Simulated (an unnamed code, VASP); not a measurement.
# YN: VASP beside the unnamed code

The input INCAR:

```
  PREC = Accurate
  ENCUT = 600
  EDIFF = 1E-6
  ISMEAR = 0
  SIGMA = 0.01
  LREAL = False
  LASPH = True
  NELM = 120
  ALGO = Normal
  ISIF = 2
  LWAVE = False
  LCHARG = True
  GGA = RE
  LELF = True
  LVHAR = True
  NBANDS = 15
  GGA_COMPAT = False
```

The input KPOINTS:

```
Automatic mesh
0
Gamma
  6 6 6
```

The input POSCAR:

```
YN
1.0
    0.0000000000      2.6479930000      2.6479930000
    2.6479930000      0.0000000000      2.6479930000
    2.6479930000      2.6479930000      0.0000000000
Y N
1 1
Direct
    0.0000000000      0.0000000000      0.0000000000
    0.7500000000      0.7500000000      0.7500000000
```

Input for the unnamed code:

```yaml
crystal:
  lattice:
    - [0.0, 2.647993, 2.647993]
    - [2.647993, 0.0, 2.647993]
    - [2.647993, 2.647993, 0.0]
  atoms:
    - { symbol: "Y", position: [0.0, 0.0, 0.0] }
    - { symbol: "N", position: [0.75, 0.75, 0.75] }
basis:
  ecutwfc: 420
kpoints:
  mp_grid: { grid: [6, 6, 6] }
hamiltonian:
  xc: revpbe
scf:
  occupations: { method: fixed }
  mixing: { algorithm: anderson, beta: 0.061, ndim: 12 }
  max_iter: 83
output:
  forces: true
  stress: true
  eigenvalues: true
```

Alike in both runs: task single point; functional revPBE; k mesh 6 × 6 × 6; no spin polarisation.

```csv
,VASP,unnamed code
version,VASP 6.6.1,unnamed code
potentials or method,"VASP PAW PBE potentials, release 64 (Y_sv, N), cutoff 600 eV","scalar-relativistic, plane waves, PAW"
occupations,"gaussian, width 0.01 eV",fixed
valence electrons in the cell,16,16
```

The unnamed code gave:

| Item | Value |
| --- | --- |
| gap on the k mesh at the Fermi level (eV) | 2.12 |
| least direct gap on the mesh (eV) | 2.30 |
| pressure (GPa) | 0.6 |

Question: What did VASP give for the same quantities?

Answer: gap on the k mesh at the Fermi level (eV): 2.10; least direct gap on the mesh (eV): 2.30; pressure (GPa): 0.4.

VASP's potentials were made for PBE, not for revPBE.

Cost of the runs:

|  | VASP | unnamed code |
| --- | --- | --- |
| wall time | not given | 2.3 s |
| run on | 1 core | 1 thread |
| processor | Intel Xeon 6975P-C | not recorded |
| launch command | `mpirun -np 1 vasp_std > vasp.out` | `dft run input.yaml --threads 1 --pin off --max-ram 1331MiB --backend cpu --events-out ev --progress --plain --runs-dir out` |

Each time is that of a single run on a shared host, so it is rough. A run may also have computed things that aren't shown. The unnamed code was a development build.
